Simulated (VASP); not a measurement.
The system is CdF2.

```
Cd F
1.0
     0.00000    2.74068    2.74068
     2.74068    0.00000    2.74068
     2.74068    2.74068    0.00000
Cd F
1 2
Direct
  0.50000 0.50000 0.50000
  0.25000 0.25000 0.25000
  0.75000 0.75000 0.75000
```

Program: VASP 6.6.1. Alike in all runs: task single point; potentials or basis VASP PAW PBE potentials, release 64 (Cd, F); cell as given; k mesh 8 × 8 × 8; smearing gaussian 0.02 eV.

Question: Order these runs on this cell by their pressure, lowest first.
A. level PBE; spin collinear; cutoff (eV) 600
B. level revPBE; spin off; cutoff (eV) 600
C. level r2SCAN; spin off; cutoff (eV) 660

Answer: C (-4.6 GPa), A (0.4 GPa), B (3.7 GPa).

Caveats: the PAW data sets were made with another functional, which shifts forces and pressure a little (at least some runs); the cell stands under tension (at least some runs); the cell stands under pressure (at least some runs).

Wall-clock times with 3 atoms in the input: revPBE single point, 15 s; PBE single point, 32 s; r2SCAN single point, 46 s. They ran on one MPI rank of Intel Xeon 8481C. This isn't a like-for-like benchmark. The hosts were shared, so the times are rough.
